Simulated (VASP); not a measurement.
Input of a VASP 6.6.1 run:

File INCAR:

```
  PREC = Accurate
  ENCUT = 500
  EDIFF = 1E-6
  ISMEAR = -1
  SIGMA = 0.1
  LREAL = False
  LASPH = True
  NELM = 120
  ALGO = Normal
  ISIF = 2
  LWAVE = False
  LCHARG = False
  GGA = PE
  NBANDS = 36
  GGA_COMPAT = False
```

KPOINTS

```
regular mesh
0
Gamma
  5 5 5
```

The input POSCAR:

```
GaGe3
1.0
    0.0000000000      3.2194465326      3.2194465326
    3.2194465326      0.0000000000      3.2194465326
    3.2194465326      3.2194465326      0.0000000000
Ga Ge
1 3
Direct
    0.0000000000      0.0000000000      0.0000000000
    0.2500000000      0.2500000000      0.2500000000
    0.7500000000      0.7500000000      0.7500000000
    0.5000000000      0.5000000000      0.5000000000
```

Potentials or basis: VASP PAW PBE potentials, release 64 (Ga_d, Ge_d).

Run with:

```bash
$ cat potpaw_PBE.64/Ga_d/POTCAR potpaw_PBE.64/Ge_d/POTCAR > POTCAR
$ mpirun -np 1 vasp_std > vasp.out
```

(1) Predict the band gap on the k mesh.

(2) Estimate the pressure.

Results:

(1) zero (an odd number of electrons rules out a gap without spin polarisation).

(2) 10.0 GPa.

Caveat: the cell stands under pressure; an odd number of electrons without spin polarisation forces a metal; a magnetic or distorted state may lie lower.

The PBE single point behind this (4 atoms in its input) took 27 s on one MPI rank of Intel Xeon 8481C. The host was shared, so the time is rough.
